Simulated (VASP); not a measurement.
A run of VASP 6.6.1 is set up as follows.

File INCAR:

```
SYSTEM = MgS
  PREC = Accurate
  ENCUT = 600
  EDIFF = 1E-6
  ISMEAR = 0
  SIGMA = 0.1
  LREAL = .FALSE.
  LASPH = .TRUE.
  NELM = 120
  ALGO = Normal
  ISIF = 2
  LWAVE = .FALSE.
  LCHARG = .TRUE.
  LELF = .TRUE.
  LVHAR = .TRUE.
  NBANDS = 16
  GGA_COMPAT = .FALSE.
```

The input KPOINTS:

```
Automatic mesh
0
G
  4 4 4
  0 0 0
```

POSCAR

```
MgS
1.0
    3.9554810586      0.0000000000      0.0000000000
    0.0000000000      5.5938950227      0.0000000000
    0.0000000000      0.0000000000      3.9554811220
Mg S
2 2
Direct
    0.0000000000      0.0000000000      0.0000000000
    0.5000000000      0.5000000000      0.4999970000
    0.5000000000      0.2500000000      0.0000000000
    0.0000000000      0.7500000000      0.4999970000
```

Potentials or basis: VASP PAW LDA potentials, release 64 (Mg, S).

Run with:

```console
$ cat potpaw_LDA.64/Mg/POTCAR potpaw_LDA.64/S/POTCAR > POTCAR
$ mpirun -np 1 vasp_std > vasp.out
```

Question: Estimate the pressure.

Answer: -0.3 GPa.

Question: Estimate the band gap on the k mesh.

Answer: 3.37 eV.

A k mesh can miss the band edges.

Cost: the LDA single point behind this (4 atoms in its input) took 16 s of wall time on one MPI rank of Intel Xeon (Emerald Rapids). The host was shared with other jobs, which can slow a run.
